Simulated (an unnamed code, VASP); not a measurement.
**SnCl3: VASP beside the unnamed code**

```
CELL_PARAMETERS angstrom
4.65809 0.00000 0.00000
0.00000 4.65809 0.00000
0.00000 0.00000 4.65809
ATOMIC_POSITIONS crystal
Sn 0.00000 0.00000 0.00000
Cl 0.00000 0.50000 0.50000
Cl 0.50000 0.00000 0.50000
Cl 0.50000 0.50000 0.00000
```

Alike in both runs: task relaxation of cell and atoms; functional PBE; k mesh 10 × 10 × 10; occupations gaussian, width 0.1 eV; no spin polarisation.

|  | VASP | unnamed code |
| --- | --- | --- |
| version | VASP 6.6.1 | unnamed code |
| potentials or method | VASP PAW PBE potentials, release 64 (Sn_d, Cl) | scalar-relativistic, plane waves, PAW |
| plane-wave cutoff (eV) | 600 | 420 |
| valence electrons in the cell | 35 | 35 |

```csv
,VASP,unnamed code,unnamed code less VASP
"gap on the k mesh at the Fermi level, each at its own relaxed structure (eV)",none,none,-
relaxed volume (Å³/atom),23.54,23.54,0.000
relaxed length of the cell vector where the two differ most in proportion (Å),4.549,4.549,0.0000
```

A gap of «none» marks a metal or a gap that the smearing closes.

How long it took:

|  | VASP | unnamed code |
| --- | --- | --- |
| wall time | not given | 34 s |
| run on | 1 core | 1 thread |
| processor | AMD EPYC 7R43 (Zen 3) | Arm Neoverse V1 |
| launch command | `mpirun -np 1 vasp_std > vasp.out` | `dft run input.yaml --threads 1 --pin off --max-ram 2560MiB --backend cpu --events-out ev --progress --plain --runs-dir out` |

Each time is that of a single run on a shared host, so it is rough. The unnamed code's time covers its whole relaxation, of 5 steps. The unnamed code was a development build. These times show the scale of the cost.
